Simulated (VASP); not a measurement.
# BN (P6_3/mmc) in VASP: single point with HSE06

Aim: the single point of BN with HSE06.

All numbers are computed with VASP 6.6.1; they aren't measurements. Logs are shortened: lines on timing, memory, paths and dates and some standing lists are left out, and cuts for length are marked.

**1. The cell of the first run**

Symmetry: P6_3/mmc, No. 194, hexagonal system. The conventional cell has a = 2.395 Å, b = 2.395 Å, c = 6.248 Å, α = 90.00°, β = 90.00°, γ = 120.00°. B (site symmetry -6m2) has 3 N at 1.38 Å within 1.8 Å. Within 1.8 Å of N (site symmetry -6m2) lie 3 B at 1.38 Å.

**2. Single point, HSE06 (strain -4.2%)**

POSCAR

```
BN
1.0
    2.3950581055      0.0000000000      0.0000000000
   -1.1975290528      2.0741811629      0.0000000000
    0.0000000000      0.0000000000      6.2483403913
B N
2 2
Direct
    0.3333333333      0.6666666667      0.2500000000
    0.6666666667      0.3333333333      0.7500000000
    0.3333333333      0.6666666667      0.7500000000
    0.6666666667      0.3333333333      0.2500000000
```

INCAR.step1

```
ALGO     = Normal         # electronic algorithm
EDIFF    = 1E-5           # SCF threshold, eV
ENCUT    = 520            # plane-wave cutoff, eV
GGA      = PE             # functional
ISIF     = 2              # what is computed and relaxed
ISMEAR   = 0              # smearing method
KPAR     = 4            
LASPH    = T              # aspherical terms in the spheres
LCHARG   = F              # write CHGCAR
LREAL    = F              # projectors in reciprocal space
LWAVE    = T              # write WAVECAR
NBANDS   = 16             # bands
NELM     = 100            # most SCF steps
PREC     = Accurate       # precision mode
SIGMA    = 0.01           # smearing width, eV
```

INCAR.step2

```
ALGO     = Normal         # electronic algorithm
EDIFF    = 1E-6           # SCF threshold, eV
ENCUT    = 520            # plane-wave cutoff, eV
GGA      = PE             # functional
HFSCREEN = 0.2079         # screening, 1/A
ISIF     = 2              # what is computed and relaxed
ISMEAR   = 0              # smearing method
ISTART   = 1            
KPAR     = 4            
LASPH    = T              # aspherical terms in the spheres
LCHARG   = F              # write CHGCAR
LHFCALC  = T              # exact exchange
LREAL    = F              # projectors in reciprocal space
LWAVE    = F              # write WAVECAR
NBANDS   = 16             # bands
NELM     = 100            # most SCF steps
PREC     = Accurate       # precision mode
PRECFOCK = Normal       
SIGMA    = 0.01           # smearing width, eV
```

KPOINTS

```
k-points
0
Gamma
  9 9 4
```

Potentials or basis: VASP PAW PBE potentials, release 64 (B, N).

Command:

```bash
> cat potpaw_PBE.64/B/POTCAR potpaw_PBE.64/N/POTCAR > POTCAR
> cp INCAR.step1 INCAR
> mpirun -np 4 vasp_std > vasp.out
> cp INCAR.step2 INCAR
> mpirun -np 4 vasp_std > vasp.out
```

OUTCAR:

```text
EDIFF = 1E-6
   ENCUT = 520
   GGA = PE
   HFSCREEN = 0.2079
   ISIF = 2
   ISMEAR = 0
   ISTART = 1
   LASPH = T
   LHFCALC = T
   LREAL = F
   NELM = 100
   PREC = Accurate
   PRECFOCK = Normal

 ion  position               nearest neighbor table
   1  0.333  0.667  0.250-   4 1.38   4 1.38   4 1.38
   2  0.667  0.333  0.750-   3 1.38   3 1.38   3 1.38
   3  0.333  0.667  0.750-   2 1.38   2 1.38   2 1.38
   4  0.667  0.333  0.250-   1 1.38   1 1.38   1 1.38

  LATTYP: Found a hexagonal cell.
 ALAT       =     2.3950581055
 C/A-ratio  =     2.6088470993

  Lattice vectors:

 A1 = (   2.3950581055,   0.0000000000,   0.0000000000)
 A2 = (  -1.1975290528,   2.0741811629,   0.0000000000)
 A3 = (   0.0000000000,   0.0000000000,   6.2483403913)

Analysis of symmetry for initial positions (statically):
=====================================================================
 Subroutine PRICEL returns:
 Original cell was already a primitive cell.

 Routine SETGRP: Setting up the symmetry group for a
 hexagonal supercell.

 Subroutine GETGRP returns: Found 24 space group operations
 (whereof 12 operations were pure point group operations)
 out of a pool of 24 trial point group operations.

The static configuration has the point symmetry D_3d.
 The point group associated with its full space group is D_6h.

Analysis of symmetry for dynamics (positions and initial velocities):
=====================================================================
 Subroutine PRICEL returns:
 Original cell was already a primitive cell.

 Routine SETGRP: Setting up the symmetry group for a
 hexagonal supercell.

 Subroutine GETGRP returns: Found 24 space group operations
 (whereof 12 operations were pure point group operations)
 out of a pool of 24 trial point group operations.

The dynamic configuration has the point symmetry D_3d.
 The point group associated with its full space group is D_6h.

 Subroutine INISYM returns: Found 24 space group operations
 (whereof 12 operations are pure point group operations),
 and found     1 'primitive' translations

----------------------------------------------------------------------------------------

                                     Primitive cell

  volume of cell :      31.0404

  direct lattice vectors                    reciprocal lattice vectors
     2.395058105  0.000000000  0.000000000     0.417526405  0.241058982  0.000000000
    -1.197529053  2.074181163  0.000000000     0.000000000  0.482117964  0.000000000
     0.000000000  0.000000000  6.248340391     0.000000000  0.000000000  0.160042497

  length of vectors
     2.395058105  2.395058106  6.248340391     0.482117964  0.482117964  0.160042497

  position of ions in fractional coordinates (direct lattice)
     0.333333333  0.666666667  0.250000000
     0.666666667  0.333333333  0.750000000
     0.333333333  0.666666667  0.750000000
     0.666666667  0.333333333  0.250000000

  ion indices of the primitive-cell ions
   primitive index   ion index
                 1           1
                 2           2
                 3           3
                 4           4

----------------------------------------------------------------------------------------

 KPOINTS: k-points

Automatic generation of k-mesh.
 Grid dimensions read from file:
 generate k-points for:    9    9    4

 Generating k-lattice:

  Cartesian coordinates                     Fractional coordinates (reciprocal lattice)
     0.046391823  0.026784331  0.000000000     0.111111111 -0.000000000  0.000000000
     0.000000000  0.053568663  0.000000000     0.000000000  0.111111111  0.000000000
     0.000000000  0.000000000  0.040010624     0.000000000  0.000000000  0.250000000

  Length of vectors
     0.053568663  0.053568663  0.040010624

  Shift w.r.t. Gamma in fractional coordinates (k-lattice)
     0.000000000  0.000000000  0.000000000

 Subroutine IBZKPT returns following result:
 ===========================================

 Found     36 irreducible k-points:

 Following reciprocal coordinates:
            Coordinates               Weight
  0.000000  0.000000  0.000000      1.000000
  0.111111  0.000000  0.000000      6.000000
  0.222222  0.000000  0.000000      6.000000
  0.333333  0.000000  0.000000      6.000000
  0.444444  0.000000  0.000000      6.000000
  0.111111  0.111111  0.000000      6.000000
[... 16 lines left out ...]
  0.333333  0.222222  0.250000     24.000000
  0.333333  0.333333  0.250000      4.000000
 [... further k-points ...]
   k-points           NKPTS =     36   k-points in BZ     NKDIM =    324   number of bands    NBANDS=     16
   number of dos      NEDOS =    301   number of ions     NIONS =      4
   total plane-waves  NPLWV =  15552
   dimension x,y,z NGX =    18 NGY =   18 NGZ =   48
   dimension x,y,z NGXF=    36 NGYF=   36 NGZF=   96
   ions per type =               2   2
   NGX,Y,Z   is equivalent  to a cutoff of  12.49, 12.49, 12.77 a.u.
   NGXF,Y,Z  is equivalent  to a cutoff of  24.99, 24.99, 25.54 a.u.
 SYSTEM =  unknown system
   PREC   = accura    normal or accurate (medium, high low for compatibility)
   ISTART =      1    job   : 0-new  1-cont  2-samecut
   ICHARG =      0    charge: 1-file 2-atom 10-const
   ISPIN  =      1    spin polarized calculation?
   LNONCOLLINEAR =      F non collinear calculations
   LSORBIT =      F    spin-orbit coupling
   LASPH  =      T    aspherical Exc in radial PAW
   ENCUT  =  520.0 eV  38.22 Ry    6.18 a.u.   4.45  4.45 11.62*2*pi/ulx,y,z
   NELM   =    100;   NELMIN=  2; NELMDL=  0     # of ELM steps
   EDIFF  = 0.1E-05   stopping-criterion for ELM
   LREAL  =      F    real-space projection
   EDIFFG = 0.1E-04   stopping-criterion for IOM
   NSW    =      0    number of steps for IOM
   IBRION =     -1    ionic relax: 0-MD 1-quasi-New 2-CG
   NFREE  =      0    steps in history (QN), initial steepest desc. (CG)
   ISIF   =      2    stress and relaxation
   ISYM   =      3    0-nonsym 1-usesym 2-fastsym
   POTIM  = 0.5000    time-step for ionic-motion
   TEBEG  =    0.0;   TEEND  =   0.0 temperature during run
   PSTRESS=    0.0 pullay stress
   NELECT =      16.0000    total number of electrons
   NUPDOWN=      -1.0000    fix difference up-down
   EMIN   =  10.00;   EMAX   =-10.00  energy-range for DOS
   EFERMI =   0.00;   METHOD = LEGACY
   ISMEAR =     0;   SIGMA  =   0.01  broadening in eV -4-tet -1-fermi 0-gaus
   EFERMI_NEDOS =   21; number of points for ismear=-14 and -15
   IALGO  =     38    algorithm
   IMIX   =      1    mixing-type and parameters
     AMIX     =   0.40;   BMIX     =  1.00
     AMIX_MAG =   1.60;   BMIX_MAG =  1.00
  volume/ion in A,a.u.               =       7.76        52.37
  Fermi-wavevector in a.u.,A,eV,Ry     =   1.312620  2.480492 23.442447  1.722971
  Thomas-Fermi vector in A             =   2.443000
   LORBIT       =      0    0 simple, 1 ext, 2 COOP (PROOUT), +10 PAW based schemes
   GGA     = PE    functional components
   LHFCALC =     T    Hartree Fock is set to
   PRECFOCK=normal    Normal, Fast or Accurate (Low or Medium for compatibility)
   ENCUT4O =  -1.0   cutoff for four orbital integrals eV
   NKREDX  =     1    reduce k-point grid by
   NKREDY  =     1    reduce k-point grid by
   NKREDZ  =     1    reduce k-point grid by
   AEXX    =    0.2500 exact exchange contribution
   HFSCREEN=    0.2079 screening length (either q_TF or 0.3 A-1)
   HFSCREENC=   0.2079 screening length for correlation (either q_TF or 0.3 A-1)
   ENCUTFOCK=  -1.0 apply spherical cutoff to Coloumb kernel
   IVDW    =     0    specifies the selected vdW correction
   LEPSILON=     F    determine dielectric tensor
   LRPA    =     F    only Hartree local field effects (RPA)
 non-spin polarized calculation
 Gauss-broadening in eV      SIGMA  =   0.01
  energy-cutoff  :      520.00
  volume of cell :       31.04
 maximum number of plane-waves:       869
 NGX is ok and might be reduce to    18

 number of electron      16.0000004 magnetization

 Free energy of the ion-electron system (eV)
  ---------------------------------------------------
  ext. energy  EPLUGINS =         0.00000000
  ---------------------------------------------------
  free energy    TOTEN  =       -40.26591312 eV

  energy without entropy =      -40.26591312  energy(sigma->0) =      -40.26591312

 E-fermi :   2.7104     XC(G=0):  -8.8626

 val. band max:        2.5698074312   @ k =   0.3333   0.3333   0.5000
 cond. band min:       8.4588524089   @ k =   0.4444   0.1111   0.0000
 fundamental gap:      5.8890449776
 Fermi energy:         2.7103802339

 k-point     1 :       0.0000    0.0000    0.0000
  band No.  band energies     occupation
      1     -17.9935      2.00000
      2     -17.5276      2.00000
      3      -5.2786      2.00000
      4      -2.3416      2.00000
      5       1.1425      2.00000
      6       1.1425      2.00000
[... 8 lines left out ...]
     15      19.4099      0.00000
     16      19.6403      0.00000

 k-point     2 :       0.1111    0.0000    0.0000
  band No.  band energies     occupation
      1     -17.7047      2.00000
      2     -17.2512      2.00000
      3      -4.8713      2.00000
      4      -1.9764      2.00000
      5       0.0358      2.00000
      6       0.0993      2.00000
[... 8 lines left out ...]
     15      18.4744      0.00000
     16      20.1218      0.00000

 k-point     3 :       0.2222    0.0000    0.0000
  band No.  band energies     occupation
      1     -16.8642      2.00000
      2     -16.4492      2.00000
      3      -3.6725      2.00000
      4      -2.5475      2.00000
      5      -2.4497      2.00000
      6      -0.9215      2.00000
[... 8 lines left out ...]
     15      21.5888      0.00000
     16      21.6700      0.00000

 k-point     4 :       0.3333    0.0000    0.0000
  band No.  band energies     occupation
      1     -15.5857      2.00000
      2     -15.2461      2.00000
      3      -5.4228      2.00000
      4      -5.2861      2.00000
      5      -1.7967      2.00000
      6      -1.6338      2.00000
[... 8 lines left out ...]
     15      21.7873      0.00000
     16      25.5707      0.00000

 k-point     5 :       0.4444    0.0000    0.0000
  band No.  band energies     occupation
      1     -14.2943      2.00000
      2     -14.1120      2.00000
      3      -7.5363      2.00000
      4      -7.4271      2.00000
      5      -2.2350      2.00000
      6      -2.1347      2.00000
[... 8 lines left out ...]
     15      20.8985      0.00000
     16      25.0836      0.00000

 k-point     6 :       0.1111    0.1111    0.0000
  band No.  band energies     occupation
      1     -17.1392      2.00000
      2     -16.7110      2.00000
      3      -4.0673      2.00000
      4      -1.5896      2.00000
      5      -1.5431      2.00000
      6      -1.2647      2.00000
[... 8 lines left out ...]
     15      20.0727      0.00000
     16      21.9547      0.00000
[... 267 lines left out ...]
 k-point    21 :       0.4444    0.1111    0.2500
  band No.  band energies     occupation
      1     -13.8691      2.00000
      2     -13.7986      2.00000
      3      -7.7112      2.00000
      4      -7.6489      2.00000
      5      -3.0581      2.00000
      6      -2.9794      2.00000
[... 8 lines left out ...]
     15      20.4624      0.00000
     16      24.1511      0.00000

 k-point    22 :       0.2222    0.2222    0.2500
  band No.  band energies     occupation
      1     -14.8415      2.00000
      2     -14.6339      2.00000
      3      -5.6283      2.00000
      4      -5.6226      2.00000
      5      -3.5367      2.00000
      6      -3.4908      2.00000
[... 8 lines left out ...]
     15      20.6319      0.00000
     16      22.4526      0.00000

 k-point    23 :       0.3333    0.2222    0.2500
  band No.  band energies     occupation
      1     -13.7146      2.00000
      2     -13.6120      2.00000
      3      -7.0692      2.00000
      4      -6.9825      2.00000
      5      -4.5296      2.00000
      6      -4.4635      2.00000
[... 8 lines left out ...]
     15      21.5695      0.00000
     16      22.6967      0.00000

 k-point    24 :       0.3333    0.3333    0.2500
  band No.  band energies     occupation
      1     -13.2251      2.00000
      2     -13.2251      2.00000
      3      -7.0274      2.00000
      4      -6.8615      2.00000
      5      -5.5755      2.00000
      6      -5.5755      2.00000
[... 8 lines left out ...]
     15      22.7415      0.00000
     16      23.9343      0.00000

 [... further k-points ...]
[... 5 lines left out ...]
  --------------------------------------------------------------------------------------
  -------------------------------------------------------------------------------------
  Total       11.5266704     11.5266704      1.0368785     -0.0000000     -0.0000000      0.0000000
  in kB      594.9589959    594.9589959     53.5193746     -0.0000000     -0.0000000      0.0000000
  external PRESSURE =     414.4791222 kB  Pullay stress =       0.0000000 kB

 VOLUME and BASIS-vectors are now :
 -----------------------------------------------------------------------------
  energy-cutoff  :      520.00
  volume of cell :       31.04
      direct lattice vectors                 reciprocal lattice vectors
     2.395058105  0.000000000  0.000000000     0.417526405  0.241058982  0.000000000
    -1.197529053  2.074181163  0.000000000     0.000000000  0.482117964  0.000000000
     0.000000000  0.000000000  6.248340391     0.000000000  0.000000000  0.160042497

 POSITION                                       TOTAL-FORCE (eV/Angst)
 -----------------------------------------------------------------------------------
     -0.00000      1.38279      1.56209         0.000000      0.000000      0.000000
      1.19753      0.69139      4.68626        -0.000000      0.000000      0.000000
     -0.00000      1.38279      4.68626        -0.000000      0.000000      0.000000
      1.19753      0.69139      1.56209         0.000000     -0.000000     -0.000000
 -----------------------------------------------------------------------------------
    total drift:                                0.000000      0.000000      0.000000

  FREE ENERGIE OF THE ION-ELECTRON SYSTEM (eV)
  ---------------------------------------------------
  free  energy   TOTEN  =       -40.2659131206 eV

  energy  without entropy=      -40.2659131206  energy(sigma->0) =      -40.26591312
```

Run time: 31 min. Hardware: 4 MPI ranks of Oxide Virtual Turin-like, shared host; peak memory 0.23 GiB.

What came out:

| Item | Value |
| --- | --- |
| Free energy | -40.2659 eV |
| Pressure | 41.4 GPa |
| Band gap on the k mesh | 5.89 eV (least direct gap 6.21 eV) |

Stress tensor (GPa, compression positive):
```
59.50  0.00  0.00
 0.00 59.50  0.00
 0.00  0.00  5.35
```

Levels at points of the mesh, in eV from the valence-band top:
```csv
k point,band 4,band 5,band 6,band 7,band 8,band 9,band 10,band 11,band 12,band 13
"(0.00, 0.00, 0.00)",-4.91,-1.43,-1.43,-1.37,-1.37,6.86,13.42,14.46,14.46,14.66
"(0.00, 0.00, 0.50)",-6.55,-1.40,-1.40,-1.40,-1.40,9.96,9.96,14.56,14.56,14.56
```

Caveat: the cell differs from its parent crystal (strain -4.2%); the stress differs along the axes, from 5 to 59 GPa; the PAW data sets were made with another functional, which shifts forces and pressure a little. A k mesh can miss the band edges.
